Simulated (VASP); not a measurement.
# Sb (Fd-3m) in VASP: further runs

The runs below take Sb through single point, relaxation of cell and atoms, with LDA.

Everything below comes from runs of VASP 6.6.1. Logs are shortened: lines on timing, memory, paths and dates and some standing lists are left out, and cuts for length are marked.

### 1 The cell of the first run

Symmetry: Fd-3m, No. 227, cubic system. The conventional cell has a = 6.823 Å, b = 6.823 Å, c = 6.823 Å, α = 90.00°, β = 90.00°, γ = 90.00°. Sb (site symmetry -43m) has 4 Sb at 2.95 Å within 3.9 Å.

This isn't the form of Sb at room conditions, which is rhombohedral.

### 2 Single point, LDA

The input, INCAR:

```
SYSTEM = Sb
  PREC = Accurate
  ENCUT = 500
  EDIFF = 1E-6
  ISMEAR = -1
  SIGMA = 0.1
  LREAL = .FALSE.
  LASPH = .TRUE.
  NELM = 120
  ALGO = Normal
  ISIF = 2
  LWAVE = .FALSE.
  LCHARG = .FALSE.
  NBANDS = 12
  GGA_COMPAT = .FALSE.
```

The input, KPOINTS:

```
regular mesh
0
G
  8 8 8
  0 0 0
```

The input, POSCAR:

```
Sb
1.0
    0.0000000000      3.4115197309      3.4115197309
    3.4115197309      0.0000000000      3.4115197309
    3.4115197309      3.4115197309      0.0000000000
Sb
2
Direct
    0.1250000000      0.1250000000      0.1250000000
    0.8750000000      0.8750000000      0.8750000000
```

Potentials or basis: VASP PAW LDA potentials, release 64 (Sb).

Command:

```sh
cat potpaw_LDA.64/Sb/POTCAR > POTCAR
mpirun -np 1 vasp_std > vasp.out
```

OUTCAR:

```text
SYSTEM = Sb
   PREC = Accurate
   ENCUT = 500
   EDIFF = 1E-6
   ISMEAR = -1
   LREAL = .FALSE.
   LASPH = .TRUE.
   NELM = 120
   ISIF = 2

 ion  position               nearest neighbor table
   1  0.125  0.125  0.125-   2 2.95   2 2.95   2 2.95   2 2.95
   2  0.875  0.875  0.875-   1 2.95   1 2.95   1 2.95   1 2.95

  LATTYP: Found a face centered cubic cell.
 ALAT       =     6.8230394618

  Lattice vectors:

 A1 = (   0.0000000000,   3.4115197309,   3.4115197309)
 A2 = (   3.4115197309,   0.0000000000,   3.4115197309)
 A3 = (   3.4115197309,   3.4115197309,   0.0000000000)

Analysis of symmetry for initial positions (statically):
=====================================================================
 Subroutine PRICEL returns:
 Original cell was already a primitive cell.

 Routine SETGRP: Setting up the symmetry group for a
 face centered cubic supercell.

 Subroutine GETGRP returns: Found 48 space group operations
 (whereof 12 operations were pure point group operations)
 out of a pool of 48 trial point group operations.

The static configuration has the point symmetry D_3d.
 The point group associated with its full space group is O_h .

Analysis of symmetry for dynamics (positions and initial velocities):
=====================================================================
 Subroutine PRICEL returns:
 Original cell was already a primitive cell.

 Routine SETGRP: Setting up the symmetry group for a
 face centered cubic supercell.

 Subroutine GETGRP returns: Found 48 space group operations
 (whereof 12 operations were pure point group operations)
 out of a pool of 48 trial point group operations.

The dynamic configuration has the point symmetry D_3d.
 The point group associated with its full space group is O_h .

 Subroutine INISYM returns: Found 48 space group operations
 (whereof 12 operations are pure point group operations),
 and found     1 'primitive' translations

----------------------------------------------------------------------------------------

                                     Primitive cell

  volume of cell :      79.4097

  direct lattice vectors                    reciprocal lattice vectors
     0.000000000  3.411519731  3.411519731    -0.146562248  0.146562248  0.146562248
     3.411519731  0.000000000  3.411519731     0.146562248 -0.146562248  0.146562248
     3.411519731  3.411519731  0.000000000     0.146562248  0.146562248 -0.146562248

  length of vectors
     4.824617472  4.824617472  4.824617472     0.253853260  0.253853260  0.253853260

  position of ions in fractional coordinates (direct lattice)
     0.125000000  0.125000000  0.125000000
[... 89 lines left out ...]
   NELECT =      10.0000    total number of electrons
   NUPDOWN=      -1.0000    fix difference up-down
   EMIN   =  10.00;   EMAX   =-10.00  energy-range for DOS
   EFERMI =   0.00;   METHOD = LEGACY
   ISMEAR =    -1;   SIGMA  =   0.10  broadening in eV -4-tet -1-fermi 0-gaus
   EFERMI_NEDOS =   21; number of points for ismear=-14 and -15
   IALGO  =     38    algorithm
   IMIX   =      4    mixing-type and parameters
     AMIX     =   0.40;   BMIX     =  1.00
     AMIX_MAG =   1.60;   BMIX_MAG =  1.00
  volume/ion in A,a.u.               =      39.70       267.94
  Fermi-wavevector in a.u.,A,eV,Ry     =   0.820572  1.550657  9.161336  0.673339
  Thomas-Fermi vector in A             =   1.931579
   LORBIT       =      0    0 simple, 1 ext, 2 COOP (PROOUT), +10 PAW based schemes
   GGA     = CA    functional components
   LHFCALC =     F    Hartree Fock is set to
   AEXX    =    0.0000 exact exchange contribution
   IVDW    =     0    specifies the selected vdW correction
   LEPSILON=     F    determine dielectric tensor
   LRPA    =     F    only Hartree local field effects (RPA)
 non-spin polarized calculation
  energy-cutoff  :      500.00
  volume of cell :       79.41
 maximum number of plane-waves:      2044
   NGX = 17   NGY = 17   NGZ = 17

 number of electron      10.0000000 magnetization

 Free energy of the ion-electron system (eV)
  ---------------------------------------------------
  ext. energy  EPLUGINS =         0.00000000
  ---------------------------------------------------
  free energy    TOTEN  =        -8.80391841 eV

  energy without entropy =       -8.74636104  energy(sigma->0) =       -8.77513972

 E-fermi :   4.3541     XC(G=0):  -8.4093

 val. band max:        4.3309595250   @ k =  -0.3750   0.3750   0.1250
 cond. band min:       4.3704396847   @ k =  -0.3750   0.5000   0.1250
 fundamental gap:      0.0394801597
 Fermi energy:         4.3541170363

 k-point     1 :       0.0000    0.0000    0.0000
  band No.  band energies     occupation
      1      -7.5246      2.00000
      2      -0.7899      2.00000
      3       2.5016      2.00000
      4       2.5016      2.00000
      5       2.5016      2.00000
      6       4.8368      0.01590
      7       4.8368      0.01590
      8       4.8368      0.01590
      9       8.1617      0.00000
     10      10.7064      0.00000
     11      10.7064      0.00000
     12      11.8223      0.00000
[... 331 lines left out ...]
 k-point    24 :      -0.3750    0.2500    0.1250
  band No.  band energies     occupation
      1      -6.0450      2.00000
      2      -4.2145      2.00000
      3       0.3921      2.00000
      4       1.2214      2.00000
      5       3.7837      1.99336
      6       5.7133      0.00000
      7       6.8571      0.00000
      8       7.5247      0.00000
      9       9.3644      0.00000
     10      11.1126      0.00000
     11      11.4510      0.00000
     12      11.7804      0.00000

 [... further k-points ...]

------------------------ aborting loop because EDIFF is reached ----------------------------------------

  FORCE on cell =-STRESS in cart. coord.  units (eV):
  Direction    XX          YY          ZZ          XY          YZ          ZX
  --------------------------------------------------------------------------------------
  -------------------------------------------------------------------------------------
  Total        0.0740697      0.0740697      0.0740697      0.0000000     -0.0000000      0.0000000
  in kB        1.4944360      1.4944360      1.4944360      0.0000000     -0.0000000      0.0000000
  external PRESSURE =       1.4944360 kB  Pullay stress =       0.0000000 kB

 VOLUME and BASIS-vectors are now :
 -----------------------------------------------------------------------------
  energy-cutoff  :      500.00
  volume of cell :       79.41
      direct lattice vectors                 reciprocal lattice vectors
     0.000000000  3.411519731  3.411519731    -0.146562248  0.146562248  0.146562248
     3.411519731  0.000000000  3.411519731     0.146562248 -0.146562248  0.146562248
     3.411519731  3.411519731  0.000000000     0.146562248  0.146562248 -0.146562248

 POSITION                                       TOTAL-FORCE (eV/Angst)
 -----------------------------------------------------------------------------------
      0.85288      0.85288      0.85288        -0.000000     -0.000000     -0.000000
      5.97016      5.97016      5.97016         0.000000      0.000000      0.000000
 -----------------------------------------------------------------------------------
    total drift:                               -0.000000      0.000000      0.000000

  FREE ENERGIE OF THE ION-ELECTRON SYSTEM (eV)
  ---------------------------------------------------
  free  energy   TOTEN  =        -8.8039184066 eV

  energy  without entropy=       -8.7463610375  energy(sigma->0) =       -8.77513972
```

stdout:

```text
POSCAR found type information on POSCAR Sb
 POSCAR found :  1 types and       2 ions
 scaLAPACK will be used
 LDA part: xc-table for (Slater(with rela. corr.)+CA(PZ))
 , standard interpolation
 POSCAR, INCAR and KPOINTS ok, starting setup
 FFT: planning ... GRIDC
 FFT: planning ... GRID_SOFT
 FFT: planning ... GRID
 WAVECAR not read
 entering main loop
```

Wall time 25 s (1 thread of AMD EPYC (Zen 4), shared host); peak memory 0.14 GiB.

What came out:

- Free energy: -8.8039 eV
- Pressure: 0.1 GPa
- Band gap on the k mesh: zero (bands 5 and 6 overlap by 1.44 eV)

Levels at points of the mesh, in eV from the Fermi level:
| k point | band 1 | band 2 | band 3 | band 4 | band 5 | band 6 | band 7 | band 8 | band 9 | band 10 |
| --- | --- | --- | --- | --- | --- | --- | --- | --- | --- | --- |
| (0.00, 0.00, 0.00) | -11.88 | -5.14 | -1.85 | -1.85 | -1.85 | 0.48 | 0.48 | 0.48 | 3.81 | 6.35 |
| (0.50, 0.00, 0.00) | -10.73 | -8.22 | -2.69 | -2.69 | -2.31 | 1.56 | 1.56 | 4.22 | 5.57 | 6.32 |
| (0.50, 0.50, 0.00) | -9.54 | -9.54 | -3.61 | -3.61 | -0.57 | -0.57 | 4.43 | 4.43 | 6.30 | 6.30 |

Caveat: spin-orbit coupling is left out, which moves the levels of the heavy elements.

### 3 Relaxation of cell and atoms, LDA

This run uses another cell than the first one, of 36.70 Å³/atom.

The input, INCAR:

```
PREC = Accurate ; ENCUT = 500
EDIFF = 1E-7 ; ISMEAR = -1
SIGMA = 0.1 ; LREAL = F
LASPH = T ; NELM = 120
ALGO = Normal ; ISIF = 3
LWAVE = F ; LCHARG = F
GGA = CA ; IBRION = 2
NSW = 80 ; EDIFFG = -0.01
GGA_COMPAT = F ; NELMIN = 4
```

The input, KPOINTS:

```
regular mesh
0
Gamma
  8 8 8
```

The input, POSCAR:

```
Sb
1.0
    0.0000000000      3.3230904857      3.3230904857
    3.3230904857      0.0000000000      3.3230904857
    3.3230904857      3.3230904857      0.0000000000
Sb
2
Direct
    0.1250000000      0.1250000000      0.1250000000
    0.8750000000      0.8750000000      0.8750000000
```

Potentials or basis: VASP PAW LDA potentials, release 64 (Sb).

Command:

```sh
cat potpaw_LDA.64/Sb/POTCAR > POTCAR
mpirun -np 1 vasp_std > vasp.out
```

Run time: 51 s. Hardware: 1 thread of AMD EPYC (Zen 4), shared host; peak memory 0.15 GiB.

It converged, with:

```yaml
Free_energy: -8.8040 eV
Relaxed_volume: 39.86 Å³/atom
Relaxed_cell: a = 4.831 Å, b = 4.831 Å, c = 4.831 Å, α = 60.00°, β = 60.00°, γ = 60.00°
Space_group_after_relaxing_to_0.1_Å: Fd-3m (No. 227)
Energy_gained_by_relaxing: 33.6 meV/atom
Ionic_steps: 3
Pressure_after_relaxing: 0.0 GPa
Band_gap_on_the_k_mesh: zero (bands 5 and 6 overlap by 1.42 eV)
```

Step by step:
| step | energy change (eV) | largest force (eV/Å) | pressure (GPa) | volume (Å³) |
| --- | --- | --- | --- | --- |
| 1 | 0.0000 | 0.0000 | 3.64 | 73.39 |
| 2 | -0.0558 | 0.0000 | -1.23 | 82.61 |
| 3 | -0.0672 | 0.0000 | 0.01 | 79.72 |

Final structure:
```yaml
crystal:
  lattice:
    - [0.00000, 3.41595, 3.41595]
    - [3.41595, 0.00000, 3.41595]
    - [3.41595, 3.41595, 0.00000]
  atoms:
    - { symbol: Sb, position: [0.12500, 0.12500, 0.12500] }
    - { symbol: Sb, position: [0.87500, 0.87500, 0.87500] }
```

Levels at points of the mesh, in eV from the Fermi level:
```
           k point  band 1  band 2  band 3  band 4  band 5  band 6  band 7  band 8  band 9
(0.00, 0.00, 0.00)  -11.85   -5.16   -1.84   -1.84   -1.84    0.49    0.49    0.49    3.81
(0.50, 0.00, 0.00)  -10.71   -8.21   -2.68   -2.68   -2.31    1.56    1.56    4.21    5.57
(0.50, 0.50, 0.00)   -9.53   -9.53   -3.60   -3.60   -0.56   -0.56    4.42    4.42    6.29
```

Caveat: spin-orbit coupling is left out, which moves the levels of the heavy elements.

### 4 Single point, LDA, non-collinear spin, zero start, spin-orbit coupling

The input, INCAR:

```
  ALGO = Normal
  EDIFF = 1E-6
  ENCUT = 500
  GGA = CA
  GGA_COMPAT = False
  ISIF = 2
  ISMEAR = -1
  LASPH = True
  LCHARG = False
  LORBIT = 11
  LORBMOM = True
  LREAL = False
  LSORBIT = True
  LWAVE = False
  MAGMOM = 0 0 0 0 0 0
  NBANDS = 22
  NELM = 200
  PREC = Accurate
  SIGMA = 0.1
```

The input, KPOINTS:

```
k-points
0
Gamma
  8 8 8
```

The input, POSCAR:

```
Sb
1.0
    0.0000000000      3.4115197309      3.4115197309
    3.4115197309      0.0000000000      3.4115197309
    3.4115197309      3.4115197309      0.0000000000
Sb
2
Direct
    0.1250000000      0.1250000000      0.1250000000
    0.8750000000      0.8750000000      0.8750000000
```

Command:

```sh
cat potpaw_LDA.64/Sb/POTCAR > POTCAR
mpirun -np 1 vasp_ncl > vasp.out
```

It took 96 s on 1 thread of AMD EPYC (Zen 4), shared host; peak memory 0.29 GiB.

It converged, with:

| Property | Result |
| --- | --- |
| Free energy | -8.9617 eV |
| Pressure | 0.3 GPa |
| Net moment | 0.00 μB per cell |
| Valence electrons inside the program's atomic spheres | Sb 2.42 |

Moments on the atoms (μB; x, y, z):
```
Sb  0.00 0.00 0.00
Sb  0.00 0.00 0.00
```

### 5 Summary

| task | spin | cell | gap on the mesh (eV) | pressure (GPa) |
| --- | --- | --- | --- | --- |
| single point | off | a = 4.825 Å, angles 60.0°, 2 atoms | none | 0.1 |
| relaxation of cell and atoms | off | relaxed from a = 4.700 Å, angles 60.0°, 2 atoms | none | 0.0 |
| single point | non-collinear, zero start, SOC | a = 4.825 Å, angles 60.0°, 2 atoms | - | 0.3 |

Alike in all rows: level LDA; potentials or basis VASP PAW LDA potentials, release 64 (Sb); k mesh 8 × 8 × 8; cutoff (eV) 500; smearing fermi-dirac 0.1 eV.

Caveats: spin-orbit coupling is left out, which moves the levels of the heavy elements (at least some runs).

Absolute energies hang on the potentials; compare differences alone.

The gap in the log of VASP goes by the Fermi energy; the results here count the filled bands.